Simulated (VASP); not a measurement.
A run of VASP 6.6.1:

Contents of INCAR:

```
SYSTEM = In
PREC = Accurate ; ENCUT = 500
EDIFF = 1E-7 ; ISMEAR = 1
SIGMA = 0.1 ; LREAL = .FALSE.
LASPH = .TRUE. ; NELM = 120
ALGO = Normal ; ISIF = 8
LWAVE = .FALSE. ; LCHARG = .FALSE.
GGA = CA ; IBRION = 2
NSW = 50 ; EDIFFG = -0.03
GGA_COMPAT = .FALSE. ; NELMIN = 4
```

The input KPOINTS:

```
regular mesh
0
G
  10 10 10
  0 0 0
```

POSCAR

```
In
1.0
   -1.6254700000      1.6254700000      2.4737000000
    1.6254700000     -1.6254700000      2.4737000000
    1.6254700000      1.6254700000     -2.4737000000
In
1
Direct
    0.0000000000      0.0000000000      0.0000000000
```

Potentials or basis: VASP PAW LDA potentials, release 64 (In_d).

Launch:

```sh
$ cat potpaw_LDA.64/In_d/POTCAR > POTCAR
$ mpirun -np 1 vasp_std > vasp.out
```

Hardware: 1 thread of Intel Xeon 8481C, on a shared host.

Problem. Estimate the wall time of this run.

Solution. Run time: 38 s on 1 thread of Intel Xeon 8481C, with other jobs on the host, peak memory 0.17 GiB. Counts: scf iterations 19, k points 102, ion steps 2.
